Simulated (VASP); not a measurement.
# TiTe3Mo in VASP: a series of runs, part 2 of 2

VASP 6.6.1.

**3. Single point, PBE, collinear spin**

File INCAR:

```
SYSTEM = TiTe3Mo
PREC = Accurate
ENCUT = 520
EDIFF = 1E-7
ISMEAR = 0
SIGMA = 0.1
LREAL = .FALSE.
LASPH = .TRUE.
NELM = 150
ALGO = Normal
ISIF = 2
LWAVE = .FALSE.
LCHARG = .FALSE.
ISPIN = 2
MAGMOM = 1 0 0 0 1
LORBIT = 11
LMAXMIX = 4
GGA = PE
NBANDS = 34
```

File KPOINTS:

```
Automatic mesh
0
G
  6 6 2
  0 0 0
```

File POSCAR:

```
TiTe3Mo
1.0
    3.6970944725      0.0000000000      0.0000000000
    0.0000000000      3.6970944725      0.0000000000
    0.0000000000      0.0000000000      9.8737471400
Ti Te Mo
1 3 1
Direct
    0.0000000000      0.0000000000      0.5000000000
    0.5000000000      0.5000000000      0.6546015367
    0.5000000000      0.5000000000      0.3453984633
    0.5000000000      0.5000000000      0.0000000000
    0.0000000000      0.0000000000      0.0000000000
```

Potentials or basis: VASP PAW PBE potentials, release 64 (Ti_sv, Te, Mo_sv).

Run with:

```
$ cat potpaw_PBE.64/Ti_sv/POTCAR potpaw_PBE.64/Te/POTCAR potpaw_PBE.64/Mo_sv/POTCAR > POTCAR
$ mpirun -np 1 vasp_std > vasp.out
```

OUTCAR:

```text
SYSTEM = TiTe3Mo
   PREC = Accurate
   ENCUT = 520
   EDIFF = 1E-7
   ISMEAR = 0
   LREAL = .FALSE.
   LASPH = .TRUE.
   NELM = 150
   ISIF = 2
   ISPIN = 2
   LORBIT = 11
   GGA = PE

 ion  position               nearest neighbor table
   1  0.000  0.000  0.500-   2 3.03   3 3.03   2 3.03   3 3.03   2 3.03   3 3.03   2 3.03   3 3.03

   2  0.500  0.500  0.655-   1 3.03   1 3.03   1 3.03   1 3.03   3 3.05   4 3.41
   3  0.500  0.500  0.345-   1 3.03   1 3.03   1 3.03   1 3.03   2 3.05   4 3.41
   4  0.500  0.500  0.000-   5 2.61   5 2.61   5 2.61   5 2.61   2 3.41   3 3.41
   5  0.000  0.000  0.000-   4 2.61   4 2.61   4 2.61   4 2.61

  LATTYP: Found a simple tetragonal cell.
 ALAT       =     3.6970944725
 C/A-ratio  =     2.6706775316

  Lattice vectors:

 A1 = (   3.6970944725,   0.0000000000,   0.0000000000)
 A2 = (   0.0000000000,   3.6970944725,   0.0000000000)
 A3 = (   0.0000000000,   0.0000000000,   9.8737471400)

Analysis of symmetry for initial positions (statically):
=====================================================================
 Subroutine PRICEL returns:
 Original cell was already a primitive cell.

 Routine SETGRP: Setting up the symmetry group for a
 simple tetragonal supercell.

 Subroutine GETGRP returns: Found 16 space group operations
 (whereof 16 operations were pure point group operations)
 out of a pool of 16 trial point group operations.

The static configuration has the point symmetry D_4h.

Analysis of symmetry for dynamics (positions and initial velocities):
=====================================================================
 Subroutine PRICEL returns:
 Original cell was already a primitive cell.

 Routine SETGRP: Setting up the symmetry group for a
 simple tetragonal supercell.

 Subroutine GETGRP returns: Found 16 space group operations
 (whereof 16 operations were pure point group operations)
 out of a pool of 16 trial point group operations.

The dynamic configuration has the point symmetry D_4h.

Analysis of structural, dynamic, and magnetic symmetry:
=====================================================================
 Subroutine PRICEL returns:
 Original cell was already a primitive cell.

 Routine SETGRP: Setting up the symmetry group for a
 simple tetragonal supercell.

 Subroutine GETGRP returns: Found 16 space group operations
 (whereof 16 operations were pure point group operations)
 out of a pool of 16 trial point group operations.

The overall configuration has the point symmetry D_4h.

 Subroutine INISYM returns: Found 16 space group operations
 (whereof 16 operations are pure point group operations),
 and found     1 'primitive' translations

----------------------------------------------------------------------------------------

                                     Primitive cell

  volume of cell :     134.9594

  direct lattice vectors                    reciprocal lattice vectors
     3.697094472  0.000000000  0.000000000     0.270482674  0.000000000  0.000000000
     0.000000000  3.697094472  0.000000000     0.000000000  0.270482674  0.000000000
     0.000000000  0.000000000  9.873747140     0.000000000  0.000000000  0.101278672

  length of vectors
[... 84 lines left out ...]
   LREAL  =      F    real-space projection
   EDIFFG = 0.1E-05   stopping-criterion for IOM
   NSW    =      0    number of steps for IOM
   IBRION =     -1    ionic relax: 0-MD 1-quasi-New 2-CG
   NFREE  =      0    steps in history (QN), initial steepest desc. (CG)
   ISIF   =      2    stress and relaxation
   ISYM   =      2    0-nonsym 1-usesym 2-fastsym
   POTIM  = 0.5000    time-step for ionic-motion
   TEBEG  =    0.0;   TEEND  =   0.0 temperature during run
   PSTRESS=    0.0 pullay stress
   NELECT =      44.0000    total number of electrons
   NUPDOWN=      -1.0000    fix difference up-down
   EMIN   =  10.00;   EMAX   =-10.00  energy-range for DOS
   EFERMI =   0.00;   METHOD = LEGACY
   ISMEAR =     0;   SIGMA  =   0.10  broadening in eV -4-tet -1-fermi 0-gaus
   EFERMI_NEDOS =   21; number of points for ismear=-14 and -15
   IALGO  =     38    algorithm
   IMIX   =      4    mixing-type and parameters
     AMIX     =   0.40;   BMIX     =  1.00
     AMIX_MAG =   1.60;   BMIX_MAG =  1.00
  volume/ion in A,a.u.               =      26.99       182.15
  Fermi-wavevector in a.u.,A,eV,Ry     =   1.126743  2.129235 17.273259  1.269549
  Thomas-Fermi vector in A             =   2.263426
   LORBIT       =     11    0 simple, 1 ext, 2 COOP (PROOUT), +10 PAW based schemes
   GGA     = PE    functional components
   LHFCALC =     F    Hartree Fock is set to
   AEXX    =    0.0000 exact exchange contribution
   IVDW    =     0    specifies the selected vdW correction
   LEPSILON=     F    determine dielectric tensor
   LRPA    =     F    only Hartree local field effects (RPA)
 spin polarized calculation
 Gauss-broadening in eV      SIGMA  =   0.10
  energy-cutoff  :      520.00
  volume of cell :      134.96
 maximum number of plane-waves:      3664
 NGX is ok and might be reduce to    28

 number of electron      43.9999995 magnetization       2.1826119

 Free energy of the ion-electron system (eV)
  ---------------------------------------------------
  ext. energy  EPLUGINS =         0.00000000
  ---------------------------------------------------
  free energy    TOTEN  =       -26.31670241 eV

  energy without entropy =      -26.29681592  energy(sigma->0) =      -26.30675917

 E-fermi :   7.3887     XC(G=0):  -9.8779

 val. band max:        7.3740025071   @ k =   0.5000   0.1667   0.5000
 cond. band min:       7.4116702797   @ k =   0.1667   0.1667   0.0000
 fundamental gap:      0.0376677726
 Fermi energy:         7.3887023705

 spin component 1

 k-point     1 :       0.0000    0.0000    0.0000
  band No.  band energies     occupation
      1     -54.1891      1.00000
      2     -49.8022      1.00000
      3     -28.4721      1.00000
      4     -28.4721      1.00000
      5     -28.3829      1.00000
      6     -26.1267      1.00000
[... 729 lines left out ...]
     33      11.0767      0.00000
     34      11.4071      0.00000
 Fermi energy:         7.3887023705

 spin component 2

 k-point     1 :       0.0000    0.0000    0.0000
  band No.  band energies     occupation
      1     -52.6735      1.00000
      2     -50.3988      1.00000
      3     -26.9061      1.00000
      4     -26.9061      1.00000
      5     -26.6550      1.00000
      6     -26.6550      1.00000
[... 729 lines left out ...]
     33      11.1346      0.00000
     34      11.4820      0.00000

------------------------ aborting loop because EDIFF is reached ----------------------------------------

  FORCE on cell =-STRESS in cart. coord.  units (eV):
  Direction    XX          YY          ZZ          XY          YZ          ZX
  --------------------------------------------------------------------------------------
  -------------------------------------------------------------------------------------
  Total        3.0358345      3.0358345      1.4203967      0.0000000      0.0000000      0.0000000
  in kB       36.0400663     36.0400663     16.8623133      0.0000000      0.0000000      0.0000000
  external PRESSURE =      29.6474820 kB  Pullay stress =       0.0000000 kB

 VOLUME and BASIS-vectors are now :
 -----------------------------------------------------------------------------
  energy-cutoff  :      520.00
  volume of cell :      134.96
      direct lattice vectors                 reciprocal lattice vectors
     3.697094472  0.000000000  0.000000000     0.270482674  0.000000000  0.000000000
     0.000000000  3.697094472  0.000000000     0.000000000  0.270482674  0.000000000
     0.000000000  0.000000000  9.873747140     0.000000000  0.000000000  0.101278672

 POSITION                                       TOTAL-FORCE (eV/Angst)
 -----------------------------------------------------------------------------------
      0.00000      0.00000      4.93687         0.000000      0.000000      0.000000
      1.84855      1.84855      6.46337        -0.000000     -0.000000     -0.038302
      1.84855      1.84855      3.41038        -0.000000      0.000000      0.038302
      1.84855      1.84855      0.00000         0.000000      0.000000      0.000000
      0.00000      0.00000      0.00000         0.000000      0.000000      0.000000
 -----------------------------------------------------------------------------------
    total drift:                               -0.000000     -0.000000     -0.000000

  FREE ENERGIE OF THE ION-ELECTRON SYSTEM (eV)
  ---------------------------------------------------
  free  energy   TOTEN  =       -26.3167024104 eV

  energy  without entropy=      -26.2968159217  energy(sigma->0) =      -26.30675917

 total charge

# of ion       s       p       d       tot
------------------------------------------
    1        2.120   6.049   1.903  10.073
    2        1.403   1.910   0.045   3.357
    3        1.403   1.910   0.045   3.357
    4        1.355   2.093   0.096   3.544
    5        2.242   6.091   4.132  12.465
--------------------------------------------------
tot          8.522  18.052   6.220  32.795

 magnetization (x)

# of ion       s       p       d       tot
------------------------------------------
    1       -0.010  -0.006  -0.596  -0.612
    2        0.001   0.054  -0.004   0.051
    3        0.001   0.054  -0.004   0.051
    4       -0.006  -0.032   0.018  -0.019
    5        0.068   0.021   2.321   2.410
--------------------------------------------------
tot          0.055   0.091   1.736   1.882
```

OSZICAR:

```text
N       E                     dE             d eps       ncg     rms          rms(c)
DAV:   1     0.394427119931E+03    0.39443E+03   -0.19793E+04  2744   0.121E+03
DAV:   2     0.577651098617E+01   -0.38865E+03   -0.37222E+03  2972   0.338E+02
DAV:   3    -0.259487871437E+02   -0.31725E+02   -0.30282E+02  4246   0.863E+01
[... 21 lines left out ...]
DAV:  25    -0.263167027151E+02    0.17754E-04   -0.48662E-05  3212   0.312E-02    0.207E-02
DAV:  26    -0.263167006745E+02    0.20406E-05   -0.34926E-05  3130   0.273E-02    0.120E-02
DAV:  27    -0.263167018544E+02   -0.11798E-05   -0.55848E-06  2984   0.121E-02    0.929E-03
DAV:  28    -0.263167024215E+02   -0.56719E-06   -0.57960E-07  3124   0.367E-03    0.531E-03
DAV:  29    -0.263167024104E+02    0.11193E-07   -0.34031E-07  2748   0.279E-03
   1 F= -.26316702E+02 E0= -.26306759E+02  d E =-.198865E-01  mag=     2.1817
```

stdout:

```text
POSCAR found type information on POSCAR TiTeMo
 POSCAR found :  3 types and       5 ions
 scaLAPACK will be used
 LDA part: xc-table for (Slater+PW92), standard interpolation
 POSCAR, INCAR and KPOINTS ok, starting setup
 FFT: planning ... GRIDC
 FFT: planning ... GRID_SOFT
 FFT: planning ... GRID
 WAVECAR not read
 entering main loop
```

Run time: 2.6 min. Hardware: 1 thread of AMD EPYC 9R45 (Zen 5), shared host; peak memory 0.35 GiB.

What came out:

| Property | Result |
| --- | --- |
| Free energy | -26.3167 eV |
| Pressure | 3.0 GPa |
| Largest force | 0.038 eV/Å |
| Net moment | 2.18 μB per cell |
| Site moments | Ti -0.61; Te +0.05, -0.02 (each value once); Mo +2.41 μB |
| Valence electrons inside the program's atomic spheres | Ti 10.07; Te 3.36, 3.54 (each value once); Mo 12.46 |

Forces on the atoms (eV/Å):
```
Ti   0.000  0.000  0.000
Te   0.000  0.000 -0.038
Te   0.000  0.000  0.038
Te   0.000  0.000  0.000
Mo   0.000  0.000  0.000
```

Caveat: spin-orbit coupling is left out, which moves the levels of the heavy elements.
